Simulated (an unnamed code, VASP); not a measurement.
One calculation of SnSe2, two programs

The input INCAR:

```
PREC = Accurate ; ENCUT = 520
EDIFF = 1E-7 ; ISMEAR = 0
SIGMA = 0.02 ; LREAL = F
LASPH = T ; NELM = 80
ALGO = Normal ; ISIF = 2
LWAVE = F ; LCHARG = F
GGA = PE ; NBANDS = 20
```

File KPOINTS:

```
regular mesh
0
Gamma
  12 12 4
```

File POSCAR:

```
SnSe2
1.0
    3.8717475320      0.0000000000      0.0000000000
   -1.9358737660      3.3530317198      0.0000000000
    0.0000000000      0.0000000000      6.9880755932
Sn Se
1 2
Direct
    0.0000000000      0.0000000000      0.0000000000
    0.3333333333      0.6666666667      0.2281475590
    0.6666666667      0.3333333333      0.7718524410
```

Input for the unnamed code:

```yaml
crystal:
  lattice:
    - [3.8717475262, 0.0, 0.0]
    - [-1.9358737631, 3.3530317148, 0.0]
    - [0.0, 0.0, 6.988075611]
  atoms:
    - { symbol: Sn, position: [0.0, 0.0, 0.0] }
    - { symbol: Se, position: [0.3333333333, 0.6666666667, 0.2281475578] }
    - { symbol: Se, position: [0.6666666667, 0.3333333333, 0.7718524422] }
basis:
  ecutwfc: 420
kpoints:
  mp_grid: { grid: [12, 12, 4] }
  band_path:
    path:
      - [[0.0, 0.0, 0.0], [0.5, 0.0, 0.0], [0.33333333, 0.33333333, 0.0], [0.0, 0.0, 0.0], [0.0, 0.0, 0.5], [0.5, 0.0, 0.5], [0.33333333, 0.33333333, 0.5], [0.0, 0.0, 0.5]]
      - [[0.5, 0.0, 0.5], [0.5, 0.0, 0.0]]
      - [[0.33333333, 0.33333333, 0.5], [0.33333333, 0.33333333, 0.0]]
    npoints: 14
hamiltonian:
  xc: pbe
scf:
  occupations: { method: gaussian, width: 0.02 }
  n_extra_bands: 7
output:
  forces: true
  stress: true
  eigenvalues: true
  populations: true
  dos: { projected: true, de: 0.02, nscf_kmesh: { grid: [18, 18, 6] } }
  bader: true
  write_density: true
  write_potential: true
  elf: true
  volumetric_format: npy
```

Alike in both runs: task single point; functional PBE; k mesh 12 × 12 × 4; occupations gaussian, width 0.02 eV; no spin polarisation.

|  | VASP | unnamed code |
| --- | --- | --- |
| version | VASP 6.6.1 | unnamed code |
| potentials or method | VASP PAW PBE potentials, release 64 (Sn_d, Se) | scalar-relativistic, plane waves, PAW |
| plane-wave cutoff (eV) | 520 | 420 |
| valence electrons in the cell | 26 | 46 |

VASP gave:

```
gap on the k mesh at the Fermi level (eV) : 0.70
least direct gap on the mesh (eV)         : 1.08
pressure (GPa)                            : 0.1
rms of the force components (eV/Å)        : 0.007
```

**Question.** Estimate the unnamed code's values.

**Answer.** gap on the k mesh at the Fermi level (eV): 0.70; least direct gap on the mesh (eV): 1.08; pressure (GPa): 0.0; rms of the force components (eV/Å): 0.002.

Atom by atom the forces differ by 0.006 eV/Å (rms over components). VASP's potentials hold 26 valence electrons a cell and the unnamed code's 46, so a difference there can come from the potentials and not from the codes.

Cost of the runs:

- unnamed code: 32 s of wall time on 1 thread of an AMD EPYC 9R45 (Zen 5), started by `dft run input.yaml --threads 1 --pin off --max-ram 2560MiB --backend cpu --events-out ev --progress --plain --runs-dir out`.

Each run was timed once on a shared host, so it is rough. A run may also have computed things that aren't shown. The unnamed code was a development build. These times show the scale of the cost.
